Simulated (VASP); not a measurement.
## SiSn2Ge3: single point with PBE

The system is SiSn2Ge3.

```
CELL_PARAMETERS angstrom
4.73003 0.00000 0.00000
-2.36502 4.09633 0.00000
0.00000 0.00000 7.58968
ATOMIC_POSITIONS crystal
Si 0.00000 0.00000 0.00000
Sn 0.33333 0.66667 0.25575
Sn 0.66667 0.33333 0.74425
Ge 0.33333 0.66667 0.64600
Ge 0.66667 0.33333 0.35400
Ge 0.00000 0.00000 0.50000
```

The cell was generated, and may not be a known phase.

| Property | Result |
| --- | --- |
| Program | VASP 6.6.1 |
| Task | single point |
| Functional | PBE |
| Potentials or basis | VASP PAW PBE potentials, release 64 (Si, Sn_d, Ge_d) |
| Cutoff | 520 eV |
| k mesh | 6 × 6 × 2 |
| Occupations | gaussian, width 0.1 eV |
| Spin | no spin polarisation |
| Dipole correction | no |
| Further INCAR settings | ALGO = Normal; EDIFF = 1e-07; NBANDS = 46 |

The pressure is -0.5 GPa. The largest force is 1.307 eV/Å. The band gap on the k mesh is zero (bands 37 and 38 overlap by 1.09 eV).

Forces in eV/Å, atoms in the order of the input:
```
Si   0.000  0.000  0.000
Sn   0.000  0.000 -1.307
Sn   0.000  0.000  1.307
Ge   0.000  0.000 -0.078
Ge   0.000  0.000  0.078
Ge   0.000  0.000  0.000
```

Stress tensor (GPa, compression positive):
```
 0.89  0.00  0.00
 0.00  0.89  0.00
 0.00  0.00 -3.33
```

Levels at points of the mesh, in eV from the Fermi level:
| k point | band 35 | band 36 | band 37 | band 38 | band 39 | band 40 |
| --- | --- | --- | --- | --- | --- | --- |
| (0.00, 0.00, 0.00) | -2.00 | -0.85 | -0.52 | -0.52 | -0.33 | 0.56 |
| (0.50, 0.00, 0.00) | -1.63 | -0.93 | -0.24 | 1.04 | 1.24 | 1.40 |
| (0.00, 0.00, 0.50) | -1.93 | -1.30 | -0.56 | -0.56 | -0.31 | -0.03 |
| (0.50, 0.00, 0.50) | -1.95 | -1.64 | -1.01 | 1.19 | 1.32 | 2.29 |

It took 43 s on 1 thread of Intel(R) Xeon(R) 6975P-C (Granite Rapids) (shared host), peak memory 0.29 GiB.

Caveat: the k points lie up to 0.41 Å⁻¹ apart, too coarse for converged energies and pressures of a metal; spin-orbit coupling is left out, which moves the levels of the heavy elements; forces of over 1 eV/Å act on the atoms, so gaps and moduli don't describe the material at rest.
